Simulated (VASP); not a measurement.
Here is a VASP 6.6.1 calculation.

File POSCAR:

```
K2BePtF6
1.0
    0.0000000000      4.0389340000      4.0389340000
    4.0389340000      0.0000000000      4.0389340000
    4.0389340000      4.0389340000      0.0000000000
K F Pt Be
2 6 1 1
Direct
    0.2500000000      0.2500000000      0.2500000000
    0.7500000000      0.7500000000      0.7500000000
    0.7620000000      0.2380000000      0.2380000000
    0.2380000000      0.7620000000      0.2380000000
    0.2380000000      0.7620000000      0.7620000000
    0.7620000000      0.2380000000      0.7620000000
    0.2380000000      0.2380000000      0.7620000000
    0.7620000000      0.7620000000      0.2380000000
    0.0000000000      0.0000000000      0.0000000000
    0.5000000000      0.5000000000      0.5000000000
```

The input INCAR.step1:

```
PREC     = Accurate       # precision mode
ENCUT    = 520            # plane-wave cutoff, eV
ISMEAR   = -5             # smearing method
SIGMA    = 0.1            # smearing width, eV
LREAL    = F              # projectors in reciprocal space
LASPH    = T              # aspherical terms in the spheres
NELM     = 80             # most SCF steps
NBANDS   = 47             # bands
GGA      = PE             # functional
ALGO     = Normal         # electronic algorithm
EDIFF    = 1E-4           # SCF threshold, eV
LWAVE    = T              # write WAVECAR
LCHARG   = F              # write CHGCAR
```

File INCAR.step2:

```
PREC     = Accurate       # precision mode
ENCUT    = 520            # plane-wave cutoff, eV
EDIFF    = 1E-6           # SCF threshold, eV
ISMEAR   = -5             # smearing method
SIGMA    = 0.1            # smearing width, eV
LREAL    = F              # projectors in reciprocal space
LASPH    = T              # aspherical terms in the spheres
NELM     = 80             # most SCF steps
ALGO     = Normal         # electronic algorithm
ISIF     = 2              # what is computed and relaxed
LWAVE    = F              # write WAVECAR
LCHARG   = T              # write CHGCAR
METAGGA  = R2SCAN         # meta-GGA
LMIXTAU  = T            
LELF     = T              # ELF
LVHAR    = T            
NBANDS   = 47             # bands
ISTART   = 1
```

KPOINTS

```
regular mesh
0
Gamma
  4 4 4
```

Potentials or basis: VASP PAW PBE potentials, release 64 (K_sv, F, Pt, Be).

Launch:

```console
$ cat potpaw_PBE.64/K_sv/POTCAR potpaw_PBE.64/F/POTCAR potpaw_PBE.64/Pt/POTCAR potpaw_PBE.64/Be/POTCAR > POTCAR
$ cp INCAR.step1 INCAR
$ mpirun -np 1 vasp_std > vasp.out
$ cp INCAR.step2 INCAR
$ mpirun -np 1 vasp_std > vasp.out
```

What does it give for the pressure?

17.4 GPa.

Predict the largest force.

5.383 eV/Å.

What does it give for the band gap on the k mesh?

Zero (bands 36 and 37 overlap by 0.29 eV).

Forces in eV/Å, atoms in the order of the input:
```
K    0.000  0.000  0.000
K    0.000  0.000  0.000
F    5.383  0.000  0.000
F    0.000  5.383  0.000
F   -5.383  0.000  0.000
F    0.000 -5.383  0.000
F    0.000  0.000  5.383
F    0.000  0.000 -5.383
Pt   0.000  0.000  0.000
Be   0.000  0.000  0.000
```

Caveat: the cell stands under pressure; the PAW data sets were made with another functional, which shifts forces and pressure a little; spin-orbit coupling is left out, which moves the levels of the heavy elements; tetrahedron occupations give inexact forces and stress in metals.

Time and hardware: the r2SCAN single point behind this (10 atoms in its input) took 4.4 min (wall time) on one MPI rank of Intel Xeon Platinum 8375C (Ice Lake). The host was shared, so the time is rough.
